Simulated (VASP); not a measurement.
# In (R-3m) in VASP: single point with PBEsol

Aim: the single point of In with PBEsol.

Program: VASP 6.6.1. These are calculated values, not measurements. Logs are shortened: lines on timing, memory, paths and dates and some standing lists are left out, and cuts for length are marked.

## 1. The cell of the first run

The structure is trigonal, space group R-3m (No. 166). Conventional cell: a = 3.339 Å, b = 3.339 Å, c = 24.622 Å, α = 90.00°, β = 90.00°, γ = 120.00°. In (site symmetry 3m) has 12 In at 3.34 to 3.35 Å within 4.4 Å. In (site symmetry -3m) has 12 In at 3.34 to 3.35 Å within 4.4 Å.

## 2. Single point, PBEsol, non-collinear spin, zero start, spin-orbit coupling

INCAR reads:

```
PREC = Accurate
ENCUT = 520
EDIFF = 1E-6
ISMEAR = -1
SIGMA = 0.05
LREAL = F
LASPH = T
NELM = 150
ALGO = Normal
ISIF = 2
LWAVE = F
LCHARG = F
MAGMOM = 0 0 0 0 0 0 0 0 0
LORBIT = 11
LSORBIT = T
GGA_COMPAT = F
LORBMOM = T
GGA = PS
NBANDS = 52
```

KPOINTS reads:

```
Automatic mesh
0
Gamma
  7 7 7
```

POSCAR reads:

```
In
1.0
    1.6696368166      0.9639652655      8.2074632500
   -1.6696368166      0.9639652655      8.2074632500
    0.0000000000     -1.9279305310      8.2074632500
In
3
Direct
    0.2219877600      0.2219877600      0.2219877600
    0.7780122400      0.7780122400      0.7780122400
    0.0000000000      0.0000000000      0.0000000000
```

Potentials or basis: VASP PAW PBE potentials, release 64 (In_d).

Command:

```console
$ cat potpaw_PBE.64/In_d/POTCAR > POTCAR
$ mpirun -np 1 vasp_ncl > vasp.out
```

OUTCAR:

```text
PREC = Accurate
   ENCUT = 520
   EDIFF = 1E-6
   ISMEAR = -1
   LREAL = F
   LASPH = T
   NELM = 150
   ISIF = 2
   LORBIT = 11
   LSORBIT = T
   GGA = PS

 ion  position               nearest neighbor table
   1  0.222  0.222  0.222-   2 3.34   2 3.34   2 3.34   3 3.35   3 3.35   3 3.35
   2  0.778  0.778  0.778-   1 3.34   1 3.34   1 3.34   3 3.35   3 3.35   3 3.35
   3  0.000  0.000  0.000-   2 3.35   1 3.35   2 3.35   2 3.35   1 3.35   1 3.35

  LATTYP: Found a trigonal (rhomboedric) cell.
 ALAT       =     8.4308581492
 COS(alpha) =     0.9215612875

  Lattice vectors:

 A1 = (   1.6696368166,   0.9639652655,   8.2074632500)
 A2 = (  -1.6696368166,   0.9639652655,   8.2074632500)
 A3 = (   0.0000000000,  -1.9279305310,   8.2074632500)

Analysis of symmetry for initial positions (statically):
=====================================================================
 Subroutine PRICEL returns:
 Original cell was already a primitive cell.

 Routine SETGRP: Setting up the symmetry group for a
 trigonal (rhombohedral) supercell.

 Subroutine GETGRP returns: Found 12 space group operations
 (whereof 12 operations were pure point group operations)
 out of a pool of 12 trial point group operations.

The static configuration has the point symmetry D_3d.

Analysis of symmetry for dynamics (positions and initial velocities):
=====================================================================
 Subroutine PRICEL returns:
 Original cell was already a primitive cell.

 Routine SETGRP: Setting up the symmetry group for a
 trigonal (rhombohedral) supercell.

 Subroutine GETGRP returns: Found 12 space group operations
 (whereof 12 operations were pure point group operations)
 out of a pool of 12 trial point group operations.

The dynamic configuration has the point symmetry D_3d.

Analysis of structural, dynamic, and magnetic symmetry:
=====================================================================
 Subroutine PRICEL returns:
 Original cell was already a primitive cell.

 Routine SETGRP: Setting up the symmetry group for a
 trigonal (rhombohedral) supercell.

 Subroutine GETGRP returns: Found 12 space group operations
 (whereof 12 operations were pure point group operations)
 out of a pool of 12 trial point group operations.

The overall configuration has the point symmetry D_3d.

 Subroutine INISYM returns: Found 12 space group operations
 (whereof 12 operations are pure point group operations),
 and found     1 'primitive' translations

----------------------------------------------------------------------------------------

                                     Primitive cell

  volume of cell :      79.2581

  direct lattice vectors                    reciprocal lattice vectors
     1.669636817  0.963965265  8.207463250     0.299466324  0.172896963  0.040613442
    -1.669636817  0.963965265  8.207463250    -0.299466324  0.172896963  0.040613442
     0.000000000 -1.927930531  8.207463250     0.000000000 -0.345793926  0.040613442

  length of vectors
     8.430858149  8.430858149  8.430858149     0.348170778  0.348170778  0.348170778

  position of ions in fractional coordinates (direct lattice)
     0.221987760  0.221987760  0.221987760
     0.778012240  0.778012240  0.778012240
     0.000000000  0.000000000  0.000000000

  ion indices of the primitive-cell ions
   primitive index   ion index
                 1           1
                 2           2
                 3           3

----------------------------------------------------------------------------------------

 KPOINTS: Automatic mesh

Automatic generation of k-mesh.
 Grid dimensions read from file:
 generate k-points for:    7    7    7

 Generating k-lattice:

  Cartesian coordinates                     Fractional coordinates (reciprocal lattice)
     0.042780903  0.024699566  0.005801920     0.142857143  0.000000000 -0.000000000
    -0.042780903  0.024699566  0.005801920     0.000000000  0.142857143 -0.000000000
     0.000000000 -0.049399132  0.005801920    -0.000000000 -0.000000000  0.142857143

  Length of vectors
     0.049738683  0.049738683  0.049738683

  Shift w.r.t. Gamma in fractional coordinates (k-lattice)
     0.000000000  0.000000000  0.000000000

 Subroutine IBZKPT returns following result:
 ===========================================

 Found     44 irreducible k-points:

 Following reciprocal coordinates:
            Coordinates               Weight
  0.000000  0.000000  0.000000      1.000000
  0.142857  0.000000  0.000000      6.000000
  0.285714  0.000000 -0.000000      6.000000
  0.428571  0.000000  0.000000      6.000000
  0.142857  0.142857  0.000000      6.000000
  0.285714  0.142857 -0.000000     12.000000
[... 16 lines left out ...]
  0.285714  0.285714  0.142857      6.000000
  0.428571  0.285714  0.142857     12.000000
 [... further k-points ...]
   k-points           NKPTS =     44   k-points in BZ     NKDIM =     44   number of bands    NBANDS=     52
   number of dos      NEDOS =    301   number of ions     NIONS =      3
[... 27 lines left out ...]
   NELECT =      39.0000    total number of electrons
   NUPDOWN=      -1.0000    fix difference up-down
   EMIN   =  10.00;   EMAX   =-10.00  energy-range for DOS
   EFERMI =   0.00;   METHOD = LEGACY
   ISMEAR =    -1;   SIGMA  =   0.05  broadening in eV -4-tet -1-fermi 0-gaus
   EFERMI_NEDOS =   21; number of points for ismear=-14 and -15
   IALGO  =     38    algorithm
   IMIX   =      4    mixing-type and parameters
     AMIX     =   0.40;   BMIX     =  1.00
     AMIX_MAG =   1.60;   BMIX_MAG =  1.00
  volume/ion in A,a.u.               =      26.42       178.29
  Fermi-wavevector in a.u.,A,eV,Ry     =   1.292454  2.442384 22.727687  1.670438
  Thomas-Fermi vector in A             =   2.424161
   LORBIT       =     11    0 simple, 1 ext, 2 COOP (PROOUT), +10 PAW based schemes
   GGA     = PS    functional components
   LHFCALC =     F    Hartree Fock is set to
   AEXX    =    0.0000 exact exchange contribution
   IVDW    =     0    specifies the selected vdW correction
   LEPSILON=     F    determine dielectric tensor
   LRPA    =     F    only Hartree local field effects (RPA)
  energy-cutoff  :      520.00
  volume of cell :       79.26
 maximum number of plane-waves:      4320
   NGX = 31   NGY = 31   NGZ = 31

 number of electron      38.9999997 magnetization       0.0000000      0.0000000      0.0000000

 number of electron      38.9999997 magnetization      -0.0000000      0.0000000      0.0000000

 number of electron      38.9999997 magnetization      -0.0000000     -0.0000000     -0.0000000

 Free energy of the ion-electron system (eV)
  ---------------------------------------------------
  ext. energy  EPLUGINS =         0.00000000
  ---------------------------------------------------
  free energy    TOTEN  =        -9.04663086 eV

  energy without entropy =       -9.03874088  energy(sigma->0) =       -9.04268587

 E-fermi :   7.1767     XC(G=0): -10.3595

 val. band max:        7.1341530264   @ k =  -0.4286   0.4286   0.0000
 cond. band min:       7.2006974117   @ k =   0.1429   0.1429   0.0000
 fundamental gap:      0.0665443853
 Fermi energy:         7.1766565348

 k-point     1 :       0.0000    0.0000    0.0000
  band No.  band energies     occupation
      1      -7.7452      1.00000
      2      -7.7452      1.00000
      3      -7.7385      1.00000
      4      -7.7385      1.00000
      5      -7.7277      1.00000
      6      -7.7277      1.00000
[... 1285 lines left out ...]
     50      13.0045      0.00000
     51      14.6575      0.00000

 [... further k-points ...]

 [bands above 51 left out]

------------------------ aborting loop because EDIFF is reached ----------------------------------------

  FORCE on cell =-STRESS in cart. coord.  units (eV):
  Direction    XX          YY          ZZ          XY          YZ          ZX
  --------------------------------------------------------------------------------------
  -------------------------------------------------------------------------------------
  Total       -0.1720361     -0.1720361     -1.7722037      0.0000000      0.0000000      0.0000000
  in kB       -3.4776548     -3.4776548    -35.8245403      0.0000000      0.0000000      0.0000000
  external PRESSURE =     -14.2599500 kB  Pullay stress =       0.0000000 kB

 VOLUME and BASIS-vectors are now :
 -----------------------------------------------------------------------------
  energy-cutoff  :      520.00
  volume of cell :       79.26
      direct lattice vectors                 reciprocal lattice vectors
     1.669636817  0.963965265  8.207463250     0.299466324  0.172896963  0.040613442
    -1.669636817  0.963965265  8.207463250    -0.299466324  0.172896963  0.040613442
     0.000000000 -1.927930531  8.207463250     0.000000000 -0.345793926  0.040613442

 POSITION                                       TOTAL-FORCE (eV/Angst)
 -----------------------------------------------------------------------------------
      0.00000      0.00000      5.46587         0.000000     -0.000000     -0.005761
      0.00000      0.00000     19.15652         0.000000      0.000000      0.005761
      0.00000      0.00000      0.00000         0.000000     -0.000000     -0.000000
 -----------------------------------------------------------------------------------
    total drift:                                0.000000      0.000000     -0.000000

  FREE ENERGIE OF THE ION-ELECTRON SYSTEM (eV)
  ---------------------------------------------------
  free  energy   TOTEN  =        -9.0466308592 eV

  energy  without entropy=       -9.0387408829  energy(sigma->0) =       -9.04268587

 orbital moment (x)

 # of ion     p       d       tot
 ----------------------------------------
  1        -0.000   0.000   0.000
  2        -0.000   0.000   0.000
  3        -0.000  -0.000  -0.000
 ----------------------------------------
           -0.000   0.000   0.000

 orbital moment (y)

 # of ion     p       d       tot
 ----------------------------------------
  1        -0.000  -0.000  -0.000
  2         0.000  -0.000  -0.000
  3        -0.000   0.000  -0.000
 ----------------------------------------
           -0.000  -0.000  -0.000

 orbital moment (z)

 # of ion     p       d       tot
 ----------------------------------------
  1         0.000  -0.000  -0.000
  2         0.000  -0.000  -0.000
  3         0.000   0.000   0.000
 ----------------------------------------
            0.000  -0.000  -0.000

 Spin-Orbit-Coupling matrix elements

 Ion:    1  E_soc:     -0.0696893
 l=   1
     0.0000000    -0.0051761    -0.0054209
    -0.0051761     0.0000000    -0.0051761
    -0.0054209    -0.0051761     0.0000000
 l=   2
     0.0000000    -0.0012728     0.0000000    -0.0012728    -0.0050715
    -0.0012728     0.0000000    -0.0038156    -0.0012777    -0.0012728
     0.0000000    -0.0038156     0.0000000    -0.0038156     0.0000000
    -0.0012728    -0.0012777    -0.0038156     0.0000000    -0.0012728
    -0.0050715    -0.0012728     0.0000000    -0.0012728     0.0000000
 l=   3
     0.0000000     0.0000000     0.0000000     0.0000000     0.0000000     0.0000000     0.0000000
     0.0000000     0.0000000     0.0000000     0.0000000     0.0000000     0.0000000     0.0000000
     0.0000000     0.0000000     0.0000000     0.0000000     0.0000000     0.0000000     0.0000000
     0.0000000     0.0000000     0.0000000     0.0000000     0.0000000     0.0000000     0.0000000
[... 29 lines left out ...]
 l=   2
     0.0000000    -0.0012718     0.0000000    -0.0012718    -0.0050713
    -0.0012718     0.0000000    -0.0038215    -0.0012748    -0.0012718
     0.0000000    -0.0038215     0.0000000    -0.0038215     0.0000000
    -0.0012718    -0.0012748    -0.0038215     0.0000000    -0.0012718
    -0.0050713    -0.0012718     0.0000000    -0.0012718     0.0000000
 l=   3
     0.0000000     0.0000000     0.0000000     0.0000000     0.0000000     0.0000000     0.0000000
     0.0000000     0.0000000     0.0000000     0.0000000     0.0000000     0.0000000     0.0000000
     0.0000000     0.0000000     0.0000000     0.0000000     0.0000000     0.0000000     0.0000000
     0.0000000     0.0000000     0.0000000     0.0000000     0.0000000     0.0000000     0.0000000
     0.0000000     0.0000000     0.0000000     0.0000000     0.0000000     0.0000000     0.0000000
     0.0000000     0.0000000     0.0000000     0.0000000     0.0000000     0.0000000     0.0000000
     0.0000000     0.0000000     0.0000000     0.0000000     0.0000000     0.0000000     0.0000000

 total charge

# of ion       s       p       d       tot
------------------------------------------
    1        0.997   0.485   9.850  11.331
    2        0.997   0.485   9.850  11.331
    3        1.001   0.480   9.850  11.330
--------------------------------------------------
tot          2.994   1.450  29.549  33.992

 magnetization (x)

# of ion       s       p       d       tot
------------------------------------------
    1       -0.000  -0.000  -0.000  -0.000
    2       -0.000  -0.000  -0.000  -0.000
    3        0.000  -0.000  -0.000  -0.000
--------------------------------------------------
tot         -0.000  -0.000  -0.000  -0.000

 magnetization (y)

# of ion       s       p       d       tot
------------------------------------------
    1        0.000   0.000   0.000   0.000
    2        0.000   0.000   0.000   0.000
    3        0.000   0.000   0.000   0.000
--------------------------------------------------
tot          0.000   0.000   0.000   0.000

 magnetization (z)

# of ion       s       p       d       tot
------------------------------------------
    1        0.000   0.000   0.000   0.000
    2        0.000   0.000   0.000   0.000
    3        0.000   0.000   0.000   0.000
--------------------------------------------------
tot          0.000   0.000   0.000   0.000
```

It took 19 min on 1 thread of Intel Xeon 6975P-C (Granite Rapids), shared host; peak memory 1.5 GiB.

Results:

* Free energy: -9.0466 eV
* Pressure: -1.4 GPa
* Largest force: 0.006 eV/Å
* Net moment: 0.00 μB per cell
* Valence electrons inside the program's atomic spheres: In 11.33

Forces on the atoms (eV/Å):
```
In   0.000  0.000 -0.006
In   0.000  0.000  0.006
In   0.000  0.000  0.000
```

Stress tensor (GPa, compression positive):
```
-0.35  0.00  0.00
 0.00 -0.35  0.00
 0.00  0.00 -3.58
```

Moments on the atoms (μB; x, y, z):
```
In  0.00 0.00 0.00
In  0.00 0.00 0.00
In  0.00 0.00 0.00
```

Caveat: the PAW data sets were made with another functional, which shifts forces and pressure a little.
